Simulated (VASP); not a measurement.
# I (Fmmm) in VASP: notebook

Runs on I. Level: PBE. Tasks: single point.

Program: VASP 6.6.1. These are calculated values, not measurements. Logs are shortened: lines on timing, memory, paths and dates and some standing lists are left out, and cuts for length are marked.

## (1) The cell of the first run

It takes space group Fmmm (No. 69, orthorhombic). Conventional cell: a = 4.384 Å, b = 4.731 Å, c = 7.820 Å, α = 90.00°, β = 90.00°, γ = 90.00°. I (site symmetry mmm) has 4 I at 3.23 Å within 4.2 Å.

## (2) Single point, PBE

INCAR reads:

```
PREC = Accurate
ENCUT = 520
EDIFF = 1E-7
ISMEAR = -1
SIGMA = 0.02
LREAL = F
LASPH = T
NELM = 100
ALGO = Normal
ISIF = 2
LWAVE = F
LCHARG = T
GGA = PE
LELF = T
LVHAR = T
NBANDS = 10
```

KPOINTS reads:

```
regular mesh
0
Gamma
  6 6 6
```

POSCAR reads:

```
I
1.0
    0.0000000000      2.3656004428      3.9098401324
    2.1922454667      0.0000000000      3.9098401324
    2.1922454667      2.3656004428      0.0000000000
I
1
Direct
    0.0000000000      0.0000000000      0.0000000000
```

Potentials or basis: VASP PAW PBE potentials, release 64 (I).

On the command line:

```sh
$ cat potpaw_PBE.64/I/POTCAR > POTCAR
$ mpirun -np 1 vasp_std > vasp.out
```

OUTCAR:

```text
PREC = Accurate
   ENCUT = 520
   EDIFF = 1E-7
   ISMEAR = -1
   LREAL = F
   LASPH = T
   NELM = 100
   ISIF = 2
   GGA = PE

 ion  position               nearest neighbor table
   1  0.000  0.000  0.000-

  LATTYP: Found a face centered orthorhombic cell.
 ALAT       =     4.3844909334
 B/A-ratio  =     1.0790764441
 C/A-ratio  =     1.7834864717

  Lattice vectors:

 A1 = (   0.0000000000,   2.3656004428,   3.9098401324)
 A2 = (   2.1922454667,   0.0000000000,   3.9098401324)
 A3 = (   2.1922454667,   2.3656004428,   0.0000000000)

Analysis of symmetry for initial positions (statically):
=====================================================================
 Subroutine PRICEL returns:
 Original cell was already a primitive cell.

 Routine SETGRP: Setting up the symmetry group for a
 face centered orthorhombic supercell.

 Subroutine GETGRP returns: Found  8 space group operations
 (whereof  8 operations were pure point group operations)
 out of a pool of  8 trial point group operations.

The static configuration has the point symmetry D_2h.

Analysis of symmetry for dynamics (positions and initial velocities):
=====================================================================
 Subroutine PRICEL returns:
 Original cell was already a primitive cell.

 Routine SETGRP: Setting up the symmetry group for a
 face centered orthorhombic supercell.

 Subroutine GETGRP returns: Found  8 space group operations
 (whereof  8 operations were pure point group operations)
 out of a pool of  8 trial point group operations.

The dynamic configuration has the point symmetry D_2h.

 Subroutine INISYM returns: Found  8 space group operations
 (whereof  8 operations are pure point group operations),
 and found     1 'primitive' translations

----------------------------------------------------------------------------------------

                                     Primitive cell

  volume of cell :      40.5527

  direct lattice vectors                    reciprocal lattice vectors
     0.000000000  2.365600443  3.909840132    -0.228076649  0.211362828  0.127882467
     2.192245467  0.000000000  3.909840132     0.228076649 -0.211362828  0.127882467
     2.192245467  2.365600443  0.000000000     0.228076649  0.211362828 -0.127882467

  length of vectors
     4.569782852  4.482498193  3.225214046     0.336224818  0.336224818  0.336224818

  position of ions in fractional coordinates (direct lattice)
     0.000000000  0.000000000  0.000000000

  ion indices of the primitive-cell ions
   primitive index   ion index
                 1           1

----------------------------------------------------------------------------------------

 KPOINTS: regular mesh

Automatic generation of k-mesh.
 Grid dimensions read from file:
 generate k-points for:    6    6    6

 Generating k-lattice:

  Cartesian coordinates                     Fractional coordinates (reciprocal lattice)
    -0.038012775  0.035227138  0.021313744     0.166666667  0.000000000  0.000000000
     0.038012775 -0.035227138  0.021313744     0.000000000  0.166666667  0.000000000
     0.038012775  0.035227138 -0.021313744     0.000000000  0.000000000  0.166666667

  Length of vectors
     0.056037470  0.056037470  0.056037470

  Shift w.r.t. Gamma in fractional coordinates (k-lattice)
     0.000000000  0.000000000  0.000000000

 Subroutine IBZKPT returns following result:
 ===========================================

 Found     46 irreducible k-points:

 Following reciprocal coordinates:
            Coordinates               Weight
  0.000000  0.000000  0.000000      1.000000
  0.166667 -0.000000  0.000000      8.000000
  0.333333 -0.000000 -0.000000      8.000000
  0.500000 -0.000000 -0.000000      4.000000
  0.166667  0.166667  0.000000      2.000000
  0.333333  0.166667 -0.000000      8.000000
[... 16 lines left out ...]
 -0.166667  0.166667  0.166667      8.000000
  0.500000  0.333333  0.166667      4.000000
 [... further k-points ...]
   k-points           NKPTS =     46   k-points in BZ     NKDIM =     46   number of bands    NBANDS=     10
   number of dos      NEDOS =    301   number of ions     NIONS =      1
   total plane-waves  NPLWV =  31104
   dimension x,y,z NGX =    36 NGY =   36 NGZ =   24
   dimension x,y,z NGXF=    72 NGYF=   72 NGZF=   48
   ions per type =               1
   NGX,Y,Z   is equivalent  to a cutoff of  13.10, 13.35, 12.37 a.u.
   NGXF,Y,Z  is equivalent  to a cutoff of  26.19, 26.70, 24.74 a.u.
 SYSTEM =  unknown system
   PREC   = accura    normal or accurate (medium, high low for compatibility)
   ISTART =      0    job   : 0-new  1-cont  2-samecut
   ICHARG =      2    charge: 1-file 2-atom 10-const
   ISPIN  =      1    spin polarized calculation?
   LNONCOLLINEAR =      F non collinear calculations
   LSORBIT =      F    spin-orbit coupling
   LASPH  =      T    aspherical Exc in radial PAW
   ENCUT  =  520.0 eV  38.22 Ry    6.18 a.u.   8.50  8.33  6.00*2*pi/ulx,y,z
   NELM   =    100;   NELMIN=  2; NELMDL= -5     # of ELM steps
   EDIFF  = 0.1E-06   stopping-criterion for ELM
   LREAL  =      F    real-space projection
   EDIFFG = 0.1E-05   stopping-criterion for IOM
   NSW    =      0    number of steps for IOM
   IBRION =     -1    ionic relax: 0-MD 1-quasi-New 2-CG
   NFREE  =      0    steps in history (QN), initial steepest desc. (CG)
   ISIF   =      2    stress and relaxation
   ISYM   =      2    0-nonsym 1-usesym 2-fastsym
   POTIM  = 0.5000    time-step for ionic-motion
   TEBEG  =    0.0;   TEEND  =   0.0 temperature during run
   PSTRESS=    0.0 pullay stress
   NELECT =       7.0000    total number of electrons
   NUPDOWN=      -1.0000    fix difference up-down
   EMIN   =  10.00;   EMAX   =-10.00  energy-range for DOS
   EFERMI =   0.00;   METHOD = LEGACY
   ISMEAR =    -1;   SIGMA  =   0.02  broadening in eV -4-tet -1-fermi 0-gaus
   EFERMI_NEDOS =   21; number of points for ismear=-14 and -15
   IALGO  =     38    algorithm
   IMIX   =      4    mixing-type and parameters
     AMIX     =   0.40;   BMIX     =  1.00
     AMIX_MAG =   1.60;   BMIX_MAG =  1.00
  volume/ion in A,a.u.               =      40.55       273.66
  Fermi-wavevector in a.u.,A,eV,Ry     =   0.911523  1.722529 11.304731  0.830874
  Thomas-Fermi vector in A             =   2.035812
   LORBIT       =      0    0 simple, 1 ext, 2 COOP (PROOUT), +10 PAW based schemes
   GGA     = PE    functional components
   LHFCALC =     F    Hartree Fock is set to
   AEXX    =    0.0000 exact exchange contribution
   IVDW    =     0    specifies the selected vdW correction
   LEPSILON=     F    determine dielectric tensor
   LRPA    =     F    only Hartree local field effects (RPA)
 non-spin polarized calculation
  energy-cutoff  :      520.00
  volume of cell :       40.55
 maximum number of plane-waves:      1109
 NGX is ok and might be reduce to    36

 number of electron       7.0000000 magnetization

 Free energy of the ion-electron system (eV)
  ---------------------------------------------------
  ext. energy  EPLUGINS =         0.00000000
  ---------------------------------------------------
  free energy    TOTEN  =        -1.33599108 eV

  energy without entropy =       -1.33407470  energy(sigma->0) =       -1.33503289

 E-fermi :   3.1819     XC(G=0):  -8.2637

 val. band max:        3.1311786208   @ k =  -0.3333   0.3333   0.1667
 cond. band min:       3.1837255121   @ k =   0.5000   0.1667   0.1667
 fundamental gap:      0.0525468913
 Fermi energy:         3.1819232266

 k-point     1 :       0.0000    0.0000    0.0000
  band No.  band energies     occupation
      1     -10.3882      2.00000
      2       1.5500      2.00000
      3       4.2555      0.00000
      4       4.5552      0.00000
      5       8.0343      0.00000
      6      10.9716      0.00000
      7      11.6892      0.00000
      8      15.6040      0.00000
      9      15.9208      0.00000
     10      15.9308      0.00000

 k-point     2 :       0.1667   -0.0000    0.0000
  band No.  band energies     occupation
      1     -10.0992      2.00000
      2       1.5351      2.00000
      3       2.3396      2.00000
      4       4.5883      0.00000
      5       8.7629      0.00000
      6      11.5283      0.00000
      7      12.3830      0.00000
      8      14.0446      0.00000
      9      16.0966      0.00000
     10      16.9524      0.00000

 k-point     3 :       0.3333   -0.0000   -0.0000
  band No.  band energies     occupation
      1      -9.3926      2.00000
      2      -0.4966      2.00000
      3       1.6807      2.00000
      4       4.9783      0.00000
      5       8.9796      0.00000
      6      11.8372      0.00000
      7      12.2038      0.00000
      8      15.5728      0.00000
      9      17.0803      0.00000
     10      17.6655      0.00000

 k-point     4 :       0.5000   -0.0000   -0.0000
  band No.  band energies     occupation
      1      -8.9326      2.00000
      2      -1.7132      2.00000
      3       1.7625      2.00000
      4       5.2018      0.00000
      5       8.2793      0.00000
      6      12.5866      0.00000
      7      14.1534      0.00000
      8      15.3510      0.00000
      9      15.8313      0.00000
     10      16.0589      0.00000
[... 222 lines left out ...]
 k-point    22 :      -0.3333    0.1667    0.1667
  band No.  band energies     occupation
      1      -8.6649      2.00000
      2      -1.4451      2.00000
      3       1.9343      2.00000
      4       3.3286      0.00130
      5       8.8385      0.00000
      6      11.3955      0.00000
      7      13.3762      0.00000
      8      15.1427      0.00000
      9      15.7013      0.00000
     10      17.0589      0.00000

 k-point    23 :      -0.1667    0.1667    0.1667
  band No.  band energies     occupation
      1      -9.1170      2.00000
      2      -0.2906      2.00000
      3       2.1122      2.00000
      4       2.9131      2.00000
      5       9.4403      0.00000
      6      10.8343      0.00000
      7      12.9805      0.00000
      8      13.6566      0.00000
      9      15.5385      0.00000
     10      19.3595      0.00000

 k-point    24 :       0.5000    0.3333    0.1667
  band No.  band energies     occupation
      1      -9.7012      2.00000
      2       0.3987      2.00000
      3       2.4428      2.00000
      4       2.6830      2.00000
      5      11.5558      0.00000
      6      13.0085      0.00000
      7      13.3602      0.00000
      8      14.8497      0.00000
      9      15.1426      0.00000
     10      16.3094      0.00000

 [... further k-points ...]

------------------------ aborting loop because EDIFF is reached ----------------------------------------

  FORCE on cell =-STRESS in cart. coord.  units (eV):
  Direction    XX          YY          ZZ          XY          YZ          ZX
  --------------------------------------------------------------------------------------
  -------------------------------------------------------------------------------------
  Total        0.1555658      0.0690065      0.2087706     -0.0000000      0.0000000      0.0000000
  in kB        6.1461791      2.7263477      8.2482227     -0.0000000      0.0000000      0.0000000
  external PRESSURE =       5.7069165 kB  Pullay stress =       0.0000000 kB

 VOLUME and BASIS-vectors are now :
 -----------------------------------------------------------------------------
  energy-cutoff  :      520.00
  volume of cell :       40.55
      direct lattice vectors                 reciprocal lattice vectors
     0.000000000  2.365600443  3.909840132    -0.228076649  0.211362828  0.127882467
     2.192245467  0.000000000  3.909840132     0.228076649 -0.211362828  0.127882467
     2.192245467  2.365600443  0.000000000     0.228076649  0.211362828 -0.127882467

 POSITION                                       TOTAL-FORCE (eV/Angst)
 -----------------------------------------------------------------------------------
      0.00000      0.00000      0.00000         0.000000      0.000000     -0.000000
 -----------------------------------------------------------------------------------
    total drift:                                0.000000      0.000000      0.000000

  FREE ENERGIE OF THE ION-ELECTRON SYSTEM (eV)
  ---------------------------------------------------
  free  energy   TOTEN  =        -1.3359910835 eV

  energy  without entropy=       -1.3340746973  energy(sigma->0) =       -1.33503289
```

Run time: 7 s. Hardware: 1 thread of Intel Xeon 6975P-C (Granite Rapids), shared host; peak memory 0.17 GiB.

What came out:

| Property | Result |
| --- | --- |
| Free energy | -1.3360 eV |
| Pressure | 0.6 GPa |
| Band gap on the k mesh | zero (an odd number of electrons rules out a gap without spin polarisation) |

Stress tensor (GPa, compression positive):
```
0.61 0.00 0.00
0.00 0.27 0.00
0.00 0.00 0.82
```

Caveat: spin-orbit coupling is left out, which moves the levels of the heavy elements; an odd number of electrons without spin polarisation forces a metal; a magnetic or distorted state may lie lower.

## (3) Single point, PBE

INCAR reads:

```
PREC = Accurate
ENCUT = 520
EDIFF = 1E-7
ISMEAR = 0
SIGMA = 0.026000000000000002
LREAL = F
LASPH = T
NELM = 80
ALGO = Normal
ISIF = 2
LWAVE = F
LCHARG = F
GGA = PE
NBANDS = 10
```

KPOINTS reads:

```
Automatic mesh
0
Gamma
  9 9 9
```

POSCAR is that of step 2.

Potentials or basis: VASP PAW PBE potentials, release 64 (I).

On the command line:

```sh
$ cat potpaw_PBE.64/I/POTCAR > POTCAR
$ mpirun -np 1 vasp_std > vasp.out
```

Run time: 15 s. Hardware: 1 thread of Intel Xeon 6975P-C (Granite Rapids), shared host; peak memory 0.2 GiB.

It converged, with:

| Quantity | Value |
| --- | --- |
| Free energy | -1.3892 eV |
| Pressure | 0.4 GPa |
| Band gap on the k mesh | zero (an odd number of electrons rules out a gap without spin polarisation) |

Stress tensor (GPa, compression positive):
```
0.36 0.00 0.00
0.00 0.10 0.00
0.00 0.00 0.76
```

Levels at points of the mesh, in eV from the Fermi level:
| k point | band 2 | band 3 | band 4 | band 5 | band 6 | band 7 |
| --- | --- | --- | --- | --- | --- | --- |
| (0.00, 0.00, 0.00) | -1.94 | 0.78 | 1.05 | 4.54 | 7.48 | 8.21 |

Caveat: spin-orbit coupling is left out, which moves the levels of the heavy elements; an odd number of electrons without spin polarisation forces a metal; a magnetic or distorted state may lie lower.

The gap in the log of VASP goes by the Fermi energy; the results here count the filled bands.